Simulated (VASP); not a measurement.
## SiC: single point with r2SCAN

The system is SiC.

```
CELL_PARAMETERS angstrom
-0.06522 2.17400 2.17400
2.10878 0.00000 2.10878
2.17400 2.17400 -0.06522
ATOMIC_POSITIONS crystal
Si 0.00000 0.00000 0.00000
C 0.75000 0.75000 0.75000
```

This cell differs from its parent crystal: strain -0.0600 x Voigt [0, 0, 0, 0, 1, 0].

* Program: VASP 6.6.1
* Task: single point
* Functional: r2SCAN
* Potentials or basis: VASP PAW PBE potentials, release 64 (Si, C)
* Cutoff: 520 eV
* k mesh: 12 × 12 × 12
* Occupations: gaussian, width 0.05 eV
* Spin: no spin polarisation

```json
{"Pressure": "2.2 GPa", "Largest force": "0.480 eV/Å", "Band gap on the k mesh": "1.39 eV (least direct gap 4.43 eV)"}
```

Forces in eV/Å, atoms in the order of the input:
```
Si   0.000  0.480  0.000
C    0.000 -0.480  0.000
```

Stress tensor (GPa, compression positive):
```
 2.50  0.00 17.45
 0.00  1.64  0.00
17.45  0.00  2.50
```

Levels at points of the mesh, in eV from the valence-band top:
| k point | band 1 | band 2 | band 3 | band 4 | band 5 | band 6 | band 7 | band 8 | band 9 |
| --- | --- | --- | --- | --- | --- | --- | --- | --- | --- |
| (0.00, 0.00, 0.00) | -16.44 | -0.36 | -0.23 | 0.00 | 6.10 | 7.01 | 8.40 | 8.47 | 15.06 |
| (0.50, 0.00, 0.00) | -13.02 | -9.10 | -1.16 | -1.07 | 6.23 | 7.60 | 8.23 | 10.96 | 16.93 |
| (0.00, 0.50, 0.00) | -12.55 | -8.99 | -1.47 | -1.47 | 5.39 | 7.03 | 7.68 | 10.66 | 17.22 |
| (0.50, 0.50, 0.00) | -11.31 | -8.26 | -3.53 | -3.53 | 1.53 | 4.67 | 14.55 | 14.97 | 16.27 |
| (0.50, 0.00, 0.50) | -11.35 | -8.27 | -4.01 | -3.04 | 1.39 | 4.87 | 14.96 | 15.17 | 15.87 |

Run time: 7.2 min on 1 thread of AMD EPYC 7R43 64-Core Processor (Zen 3) (shared host), peak memory 0.14 GiB.

Caveat: the cell differs from its parent crystal (strain -0.0600 x Voigt [0, 0, 0, 0, 1, 0]); the PAW data sets were made with another functional, which shifts forces and pressure a little. A k mesh can miss the band edges.
